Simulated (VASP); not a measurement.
The system is W.

```
W
1.0
    -1.58234    1.58234    1.58234
     1.58234   -1.58234    1.58234
     1.58234    1.58234   -1.58234
W
1
Direct
  0.00000 0.00000 0.00000
```

```yaml
Program: VASP 6.6.1
Task: relaxation of cell and atoms
Functional: PBE
Potentials_or_basis: VASP PAW PBE potentials, release 64 (W_sv)
Cutoff: 500 eV
k_mesh: 18 × 18 × 18
Occupations: gaussian, width 0.3 eV
Spin: no spin polarisation
```

At the start: pressure 6.3 GPa; volume 15.85 Å³/atom.

Problem. How do energy, volume and symmetry change on relaxing?

Solution. Over 4 steps the energy falls by 6.1 meV/atom and the volume is 16.17 Å³/atom (+2.0 %); space group Im-3m (No. 229, to 0.1 Å) before and after.

Step by step:
```csv
step,energy change (eV),largest force (eV/Å),pressure (GPa),volume (Å³)
1,0.0000,0.0000,6.31,15.85
2,0.0636,0.0000,-18.17,17.32
3,-0.0061,0.0000,-0.18,16.17
4,-0.0061,0.0000,-0.01,16.17
```

Final structure:
```
W
1.0
    -1.59286    1.59286    1.59286
     1.59286   -1.59286    1.59286
     1.59286    1.59286   -1.59286
W
1
Direct
  0.00000 0.00000 0.00000
```

Caveat: so wide a smearing shifts energies and pressures.

The PBE cell relaxation behind this took 70 s (wall time) on one MPI rank of Intel Xeon 8481C. Command: `mpirun -np 1 vasp_std > vasp.out`. The host was shared with other jobs, which can slow a run.
